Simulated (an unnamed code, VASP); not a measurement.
# One calculation of Rb2ClF, two programs

```
CELL_PARAMETERS angstrom
2.13821 1.23450 7.11855
-2.13821 1.23450 7.11855
0.00000 -2.46899 7.11855
ATOMIC_POSITIONS crystal
F 0.00000 0.00000 0.00000
Cl 0.50000 0.50000 0.50000
Rb 0.26176 0.26176 0.26176
Rb 0.73824 0.73824 0.73824
```

Alike in both runs: task single point; functional PBE; k mesh 6 × 6 × 6; no spin polarisation.

|  | VASP | unnamed code |
| --- | --- | --- |
| version | VASP 6.6.1 | unnamed code |
| potentials or method | VASP PAW PBE potentials, release 64 (F, Cl, Rb_sv) | plane waves, PAW |
| plane-wave cutoff (eV) | 520 | 420 |
| occupations | gaussian, width 0.01 eV | fixed |
| valence electrons in the cell | 32 | 32 |

```tsv
	VASP	unnamed code	unnamed code less VASP
gap on the k mesh at the Fermi level (eV)	5.01	5.01	+0.005
pressure (GPa)	1.3	1.3	0.00
traceless stress, the component that is largest in VASP (GPa)	0.07	0.07	0.000
rms of the force components (eV/Å)	0.023	0.024	+0.0007
```

Atom by atom the forces differ by 0.001 eV/Å (rms over components).

Run times:

|  | VASP | unnamed code |
| --- | --- | --- |
| wall time | not given | 2 s |
| run on | 1 core | 2 threads |
| processor | Intel Xeon Platinum 8259CL (Skylake/Cascade Lake) | Arm Neoverse V1 |
| launch command | `mpirun -np 1 vasp_std > vasp.out` | `dft run input.yaml --threads 2 --pin off --max-ram 2764MiB --backend cpu --events-out ev --progress --plain --runs-dir out` |

Each time is that of a single run on a shared host, so it is rough. A time includes anything else that the run computed. The unnamed code was a development build. These times show the scale of the cost.
